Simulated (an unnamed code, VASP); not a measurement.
## One calculation of Si, two programs

```xyz
2
Lattice="-2.4026 2.4026 1.3468 2.4026 -2.4026 1.3468 2.4026 2.4026 -1.3468" Properties=species:S:1:pos:R:3 pbc="T T T"
Si    0.0000    0.0000    1.3468
Si    2.4026    0.0000    0.6734
```

Alike in both runs: task single point; functional PBE0; k mesh 8 × 8 × 8; occupations fermi-dirac, width 0.05 eV; no spin polarisation.

```csv
,VASP,unnamed code
version,VASP 6.6.1,unnamed code
potentials or method,"VASP PAW PBE potentials, release 64 (Si)",unnamed-code PAW
plane-wave cutoff (eV),520,420
valence electrons in the cell,8,8
```

|  | VASP | unnamed code | unnamed code less VASP |
| --- | --- | --- | --- |
| gap on the k mesh at the Fermi level (eV) | none | none | - |
| pressure (GPa) | -4.0 | -3.7 | +0.33 |
| traceless stress, the component that is largest in VASP (GPa) | 1.54 | 1.50 | -0.038 |

A gap of «none» marks a metal or a gap that the smearing closes.

How long it took:

- unnamed code: 27 s of wall time on 1 NVIDIA H100 GPU, with 2 threads of an AMD EPYC 7R13 (Zen 3).

Each run was timed once on a shared host, so it is rough. A run may also have computed things that aren't shown. The unnamed code was a development build. These times show the scale of the cost.
